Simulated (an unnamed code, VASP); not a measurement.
One calculation of Sn4AsSe, two programs

INCAR

```
SYSTEM = Sn4AsSe
PREC = Accurate ; ENCUT = 600
EDIFF = 1E-6 ; ISMEAR = 0
SIGMA = 0.1 ; LREAL = .FALSE.
LASPH = .TRUE. ; NELM = 60
ALGO = Normal ; ISIF = 3
LWAVE = .FALSE. ; LCHARG = .FALSE.
GGA = PE ; IBRION = 2
NSW = 80 ; EDIFFG = -0.001
```

Contents of KPOINTS:

```
Automatic mesh
0
G
  8 8 4
  0 0 0
```

The input POSCAR:

```
Sn4AsSe
1.0
    4.2510002372      0.0000000000      0.0000000000
    0.0000000000      4.2510002372      0.0000000000
    0.0000000000      0.0000000000      9.0042615472
Sn As Se
4 1 1
Direct
    0.5000000000      0.5000000000      0.3419296195
    0.0000000000      0.0000000000      0.6659739606
    0.5000000000      0.5000000000      0.9826200241
    0.0000000000      0.0000000000      0.0097057196
    0.5000000000      0.5000000000      0.6518870504
    0.0000000000      0.0000000000      0.3478825959
```

Input for the unnamed code:

```yaml
crystal:
  lattice:
    - [4.2510002372, 0.0, 0.0]
    - [0.0, 4.2510002372, 0.0]
    - [0.0, 0.0, 9.0042615472]
  atoms:
    - { symbol: Sn, position: [0.5, 0.5, 0.3419296195] }
    - { symbol: Sn, position: [0.0, 0.0, 0.6659739606] }
    - { symbol: Sn, position: [0.5, 0.5, 0.9826200241] }
    - { symbol: Sn, position: [0.0, 0.0, 0.0097057196] }
    - { symbol: As, position: [0.5, 0.5, 0.6518870504] }
    - { symbol: Se, position: [0.0, 0.0, 0.3478825959] }
basis:
  ecutwfc: 420
kpoints:
  mp_grid: { grid: [8, 8, 4] }
hamiltonian:
  xc: pbe
scf:
  occupations: { method: gaussian, width: 0.1 }
output:
  forces: true
  stress: true
  eigenvalues: true
  write_density: true
  write_potential: true
  elf: true
  volumetric_format: npy
relax:
  adjacent_minimum: "off"
  f_tol: 0.001
  max_steps: 60
  cell: { stress_tol: 0.01 }
```

Alike in both runs: task relaxation of cell and atoms; functional PBE; k mesh 8 × 8 × 4; occupations gaussian, width 0.1 eV; no spin polarisation.

|  | VASP | unnamed code |
| --- | --- | --- |
| version | VASP 6.6.1 | unnamed code |
| potentials or method | VASP PAW PBE potentials, release 64 (Sn_d, As, Se) | scalar-relativistic, plane waves, PAW |
| plane-wave cutoff (eV) | 600 | 420 |
| valence electrons in the cell | 67 | 87 |

VASP gave:

| Item | Value |
| --- | --- |
| gap on the k mesh at the Fermi level, each at its own relaxed structure (eV) | none |
| relaxed volume (Å³/atom) | 27.14 |
| relaxed length of the cell vector where the two differ most in proportion (Å) | 9.005 |

Estimate the unnamed code's values.

gap on the k mesh at the Fermi level, each at its own relaxed structure (eV): none; relaxed volume (Å³/atom): 27.13; relaxed length of the cell vector where the two differ most in proportion (Å): 9.004.

A gap of «none» marks a metal or a gap that the smearing closes. VASP's potentials hold 67 valence electrons a cell and the unnamed code's 87, so a difference there can come from the potentials and not from the codes.

Run times:

|  | unnamed code | VASP |
| --- | --- | --- |
| wall time | 62 s | not given |
| run on | 3 threads | 1 core |
| processor | Arm Neoverse V2 | Intel Xeon 8259CL |
| launch command | `dft run input.yaml --threads 3 --pin off --max-ram 7680MiB --backend cpu --events-out ev --progress --plain --runs-dir out` | `mpirun -np 1 vasp_std > vasp.out` |

Each run was timed once on a shared host, so it is rough. The unnamed code's time covers its whole relaxation, of 4 steps. The unnamed code was a development build.
